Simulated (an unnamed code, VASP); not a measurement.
# Two plane-wave programs on Si3Sn

File INCAR:

```
PREC = Accurate ; ENCUT = 520
EDIFF = 1E-6 ; ISMEAR = 0
SIGMA = 0.01 ; LREAL = False
LASPH = True ; NELM = 80
ALGO = Normal ; ISIF = 2
LWAVE = False ; LCHARG = True
GGA = PE ; LELF = True
LVHAR = True ; NBANDS = 21
```

KPOINTS

```
Automatic mesh
0
Gamma
  6 6 6
```

The input POSCAR:

```
Si3Sn
1.0
    2.0757801574      1.1984522327      6.8130362595
   -2.0757801574      1.1984522327      6.8130362595
    0.0000000000     -2.3969044653      6.8130362595
Si Sn
3 1
Direct
    1.0062959830      0.0062959830      0.0062959830
    0.4929565799      0.4929565799      0.4929565799
    0.3753514301      0.3753514301      0.3753514301
    0.8753960070      0.8753960070      0.8753960070
```

Input for the unnamed code:

```yaml
crystal:
  lattice:
    - [2.0757801574, 1.1984522327, 6.8130362595]
    - [-2.0757801574, 1.1984522327, 6.8130362595]
    - [0.0, -2.3969044653, 6.8130362595]
  atoms:
    - { symbol: Si, position: [1.006295983, 0.006295983, 0.006295983] }
    - { symbol: Si, position: [0.4929565799, 0.4929565799, 0.4929565799] }
    - { symbol: Si, position: [0.3753514301, 0.3753514301, 0.3753514301] }
    - { symbol: Sn, position: [0.875396007, 0.875396007, 0.875396007] }
kpoints:
  mp_grid: { grid: [6, 6, 6] }
hamiltonian:
  xc: pbe
scf:
  occupations: { method: fixed }
  n_extra_bands: 5
output:
  forces: true
  stress: true
  eigenvalues: true
```

Alike in both runs: task single point; functional PBE; k mesh 6 × 6 × 6; no spin polarisation.

|  | VASP | unnamed code |
| --- | --- | --- |
| version | VASP 6.6.1 | unnamed code |
| potentials or method | VASP PAW PBE potentials, release 64 (Si, Sn_d) | plane waves, PAW |
| plane-wave cutoff (eV) | 520 | 420 |
| occupations | gaussian, width 0.01 eV | fixed |
| valence electrons in the cell | 26 | 26 |

```tsv
	VASP	unnamed code	unnamed code less VASP
gap on the k mesh at the Fermi level (eV)	0.03	0.03	+0.001
pressure (GPa)	-3.6	-3.5	+0.06
traceless stress, the component that is largest in VASP (GPa)	-0.17	-0.18	-0.001
rms of the force components (eV/Å)	0.054	0.052	-0.0017
```

Atom by atom the forces differ by 0.002 eV/Å (rms over components).

Run times:

|  | unnamed code | VASP |
| --- | --- | --- |
| wall time | 1.6 s | not given |
| run on | 2 threads | 1 core |
| processor | Intel Xeon 6975P-C (Granite Rapids) | Intel Xeon 8259CL |
| launch command | `dft run input.yaml --threads 2 --pin off --max-ram 2764MiB --backend cpu --events-out ev --progress --plain --runs-dir out` | `mpirun -np 1 vasp_std > vasp.out` |

Each time is that of a single run on a host shared with other jobs, which can slow it. A run may also have computed things that aren't shown. The unnamed code was a development build. These times show the scale of the cost.
